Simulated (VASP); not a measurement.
Wanted: the native input for a VASP 6.6.1 run.

```yaml
Task: single point
Functional: PBE
Dispersion: D3(BJ)
Potentials_or_basis: VASP PAW PBE potentials, release 64 (S, W_sv)
Cutoff: 520 eV
k_mesh: 12 × 12 × 1
Occupations: gaussian, width 0.02 eV
Spin: no spin polarisation
Dipole_correction: yes
Further_INCAR_settings: ALGO = Normal; EDIFF = 1e-06; NBANDS = 20
```

The structure of WS2 lies in POSCAR:

```
WS2
1.0
    3.2230000000      0.0000000000      0.0000000000
   -1.6115000000      2.7911998764      0.0000000000
    0.0000000000      0.0000000000     32.2910878415
S W
2 1
Direct
    0.3333333333      0.6666666667      0.4537394868
    0.3333333333      0.6666666667      0.5462727583
    0.6666666667      0.3333333333      0.5000061203
```

The input as run:

INCAR

```
ALGO = Normal
DIPOL = 0.5 0.5 0.500
EDIFF = 1E-6
ENCUT = 520
GGA = PE
IDIPOL = 3
ISIF = 2
ISMEAR = 0
IVDW = 12
LASPH = True
LCHARG = False
LDIPOL = True
LREAL = False
LWAVE = False
NBANDS = 20
NELM = 80
PREC = Accurate
SIGMA = 0.02
```

KPOINTS

```
k-points
0
Gamma
  12 12 1
```

Potentials or basis: VASP PAW PBE potentials, release 64 (S, W_sv).

The run is started by

```bash
$ cat potpaw_PBE.64/S/POTCAR potpaw_PBE.64/W_sv/POTCAR > POTCAR
$ mpirun -np 1 vasp_std > vasp.out
```

It gave:

```yaml
Largest_force: 1.270 eV/Å
Band_gap_on_the_k_mesh: 1.09 eV (least direct gap 1.52 eV)
Dispersion_energy_per_atom: -0.302 eV
```

Caveat: spin-orbit coupling is left out, which moves the levels of the heavy elements.

Wall time 2.3 min on 1 thread of AMD EPYC 7R13 Processor (Zen 3), with other jobs on the host, peak memory 0.39 GiB.
